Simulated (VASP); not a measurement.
A run of VASP 6.6.1 is set up as follows.

INCAR

```
PREC = Accurate
ENCUT = 750
EDIFF = 1E-6
ISMEAR = 0
SIGMA = 0.05
LREAL = False
LASPH = True
NELM = 200
ALGO = Normal
ISIF = 2
LWAVE = False
LCHARG = False
ISPIN = 2
MAGMOM = 0 0 2 2 0 0 0 0
LORBIT = 11
NUPDOWN = 4.0
LMAXMIX = 4
LDAU = True
LDAUTYPE = 2
LDAUL = -1 2 -1
LDAUU = 0 4 0
LDAUJ = 0 0 0
LDAUPRINT = 1
GGA = PS
NBANDS = 38
GGA_COMPAT = False
```

KPOINTS

```
regular mesh
0
Gamma
  6 6 3
```

POSCAR

```
LiIrS2
1.0
    1.8142657300      1.0474668100      6.5864769200
   -1.8142657300      1.0474668100      6.5864769200
    0.0000000000     -4.1898672200     13.1729538400
Li Ir S
2 2 4
Direct
    0.5000000000      0.5000000000      0.2500000000
    0.5000000000      0.5000000000      0.7500000000
    0.0000000000      0.0000000000      0.0000000000
    0.0000000000      0.0000000000      0.5000000000
    0.2667000000      0.2667000000      0.1333500000
    0.7333000000      0.7333000000      0.3666500000
    0.2667000000      0.2667000000      0.6333500000
    0.7333000000      0.7333000000      0.8666500000
```

Potentials or basis: VASP PAW PBE potentials, release 64 (Li_sv, Ir, S).

The run is started by

```sh
$ cat potpaw_PBE.64/Li_sv/POTCAR potpaw_PBE.64/Ir/POTCAR potpaw_PBE.64/S/POTCAR > POTCAR
$ mpirun -np 1 vasp_std > vasp.out
```

**Question.** Predict the pressure.

**Answer.** -8.6 GPa.

**Question.** What does it give for the largest force?

**Answer.** 0.327 eV/Å.

Stress tensor (GPa, compression positive):
```
-8.19  0.00  0.00
 0.00 -8.20 -0.01
 0.00 -0.01 -9.31
```

Caveat: the cell stands under tension; the PAW data sets were made with another functional, which shifts forces and pressure a little; the total moment is fixed, so each spin has its own Fermi level and the state may be an excited one.

Run time: the PBEsol+U single point behind this (8 atoms in its input) took 1.9 h of wall time on one MPI rank of Intel Xeon 8259CL. The host was shared with other jobs, which can slow a run.
